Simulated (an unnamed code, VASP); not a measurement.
# Al128C in VASP and in the unnamed code

```xyz
129
Lattice="-8.0779 8.0779 8.0779 8.0779 -8.0779 8.0779 8.0779 8.0779 -8.0779" Properties=species:S:1:pos:R:3 pbc="T T T"
Al   -0.0059    0.0001    0.0015
Al    4.0374    2.0183   -2.0224
Al    4.0368   -0.0003   -0.0020
Al    4.0363   -1.9990    2.0167
Al    2.0186    4.0389   -2.0223
Al    1.9983    1.9997   -0.0210
Al    2.0172    0.0006    2.0176
Al    2.0231   -2.0139    4.0296
Al    0.0001    4.0399   -0.0019
Al   -0.0012    2.0222    2.0180
Al   -0.0045   -0.0008    4.0351
Al    4.0365    1.9660    2.0177
Al   -2.0016    4.0407    2.0177
Al   -2.0157    2.0292    4.0302
Al    1.9680    4.0392    2.0171
Al    1.9994    2.0019    4.0569
Al    4.0374    4.0387   -4.0208
Al    8.0709    6.0604   -6.0606
Al    8.0780    4.0393   -4.0417
Al    8.0780    2.0228   -2.0236
Al    6.0560    8.0786   -6.0590
Al    6.0498    6.0542   -4.0351
Al    6.0555    4.0400   -2.0226
Al    6.0755    1.9994   -0.0220
Al    4.0363    8.0848   -4.0408
Al    4.0364    6.0601   -2.0235
Al    4.0369    4.0384   -0.0560
Al    8.0777    6.0574   -2.0244
Al    2.0174    8.0833   -2.0265
Al    2.0001    6.0794   -0.0225
Al    6.0542    8.0837   -2.0250
Al    6.0726    6.0809   -0.0224
Al    4.0349   -4.0382    4.0245
Al    8.0789   -2.0200    2.0186
Al    8.0715   -4.0400    4.0373
Al    8.0715   -6.0556    6.0546
Al    6.0565   -0.0006    2.0183
Al    6.0488   -2.0143    4.0305
Al    6.0550   -4.0384    6.0552
Al    6.0615   -6.0489    8.0846
Al    4.0361   -0.0012    4.0377
Al    4.0357   -2.0189    6.0606
Al    4.0337   -4.0370    8.0904
Al    8.0727   -2.0216    6.0536
Al    2.0185   -0.0033    6.0610
Al    2.0096   -2.0249    8.0847
Al    6.0535   -0.0032    6.0602
Al    6.0627   -2.0265    8.0836
Al    8.0785   -0.0031    0.0022
Al   12.1126    2.0220   -2.0161
Al   12.1131    0.0068    0.0006
Al   12.1143   -2.0303    2.0202
Al   10.0940    4.0408   -2.0236
Al   10.0861    2.0289    0.0063
Al   10.0942   -0.0001    2.0196
Al   10.1018   -2.0256    4.0431
Al    8.0723    4.0422   -0.0015
Al    8.0729    2.0201    2.0180
Al    8.0767   -0.0017    4.0349
Al   12.1115    2.0364    2.0189
Al    6.1089    4.0406    2.0181
Al    6.0722    1.9998    4.0576
Al   10.0694    4.0414    2.0195
Al   10.0860    2.0297    4.0307
Al   -4.0429    4.0413    4.0250
Al    0.0007    6.0588    2.0170
Al   -0.0010    4.0397    4.0378
Al   -0.0031    2.0216    6.0597
Al   -2.0185    8.0787    2.0181
Al   -2.0144    6.0515    4.0309
Al   -2.0196    4.0398    6.0592
Al   -2.0282    2.0157    8.0811
Al   -4.0403    8.0732    4.0369
Al   -4.0414    6.0583    6.0535
Al   -4.0431    4.0400    8.0873
Al   -0.0026    6.0566    6.0604
Al   -6.0598    8.0740    6.0539
Al   -6.0560    6.0654    8.0822
Al   -2.0229    8.0734    6.0538
Al   -2.0276    6.0643    8.0825
Al   -0.0044    8.0803   -0.0008
Al    4.0357   10.1007   -2.0256
Al    4.0356    8.0814   -0.0048
Al    4.0369    6.1122    2.0168
Al    2.0132   12.1197   -2.0199
Al    2.0218   10.0943    0.0021
Al    2.0185    8.0798    2.0161
Al    2.0002    6.0772    4.0558
Al   -0.0026   12.1188   -0.0022
Al   -0.0045   10.0972    2.0167
Al   -0.0026    8.0803    4.0360
Al    4.0347   10.0797    2.0153
Al   -2.0352   12.1175    2.0188
Al   -2.0273   10.1025    4.0426
Al    2.0286   12.1180    2.0172
Al    2.0238   10.0931    4.0304
Al   -0.0010    0.0028    8.0792
Al    4.0359    2.0178    6.0590
Al    4.0373   -0.0042    8.0779
Al    4.0354   -2.0319   10.0976
Al    2.0196    4.0392    6.0588
Al    2.0243    2.0247    8.0729
Al    2.0165    0.0030   10.0968
Al    2.0088   -2.0244   12.1096
Al   -0.0029    4.0395    8.0763
Al   -0.0004    2.0195   10.0958
Al   -0.0023    0.0046   12.1137
Al    4.0373    2.0309   10.0971
Al   -2.0357    4.0397   10.0946
Al   -2.0317    2.0154   12.1081
Al    2.0307    4.0379   10.0984
Al    2.0241    2.0250   12.1213
Al    4.0367    4.0400    4.0896
Al    8.0715    6.0621    2.0190
Al    8.0701    4.0414    4.0384
Al    8.0747    2.0237    6.0593
Al    6.0539    8.0816    2.0166
Al    6.0720    6.0806    4.0579
Al    6.0517    4.0400    6.0586
Al    6.0488    2.0255    8.0710
Al    4.0353    8.0804    4.0370
Al    4.0357    6.0617    6.0582
Al    4.0359    4.0393    8.0584
Al    8.0733    6.0582    6.0603
Al    2.0191    8.0825    6.0614
Al    2.0254    6.0531    8.0728
Al    6.0517    8.0838    6.0613
Al    6.0468    6.0550    8.0716
C     4.0400    4.0384    2.0161
```

Alike in both runs: functional PBE; k mesh 2 × 2 × 2; occupations methfessel-paxton of order 1, width 0.1 eV; no spin polarisation.

The unnamed code relaxed the structure, and its values are those at the end. VASP's run is a single point on that final structure, the one shown.

|  | VASP | unnamed code |
| --- | --- | --- |
| version | VASP 6.6.1 | unnamed code |
| potentials or method | VASP PAW PBE potentials, release 64 (Al, C) | plane-wave PAW DFT |
| plane-wave cutoff (eV) | 520 | 420 |
| valence electrons in the cell | 388 | 388 |

|  | VASP | unnamed code | unnamed code less VASP |
| --- | --- | --- | --- |
| rms of the force components (eV/Å) | 0.004 | 0.004 | 0.0000 |

Noted on VASP's run: too few bands were computed for a metal, which touches its energy and stress.

Run times:

- unnamed code: 65 s of wall time on 8 threads of an AMD EPYC 9R45 (Zen 5), started by `dft run input.yaml --threads 8 --pin off --max-ram 19783MiB --backend cpu --events-out ev --progress --plain --runs-dir out`.

Each time is that of a single run on a host shared with other jobs, which can slow it. The unnamed code's time covers its whole relaxation, of 4 steps. The unnamed code was a development build.
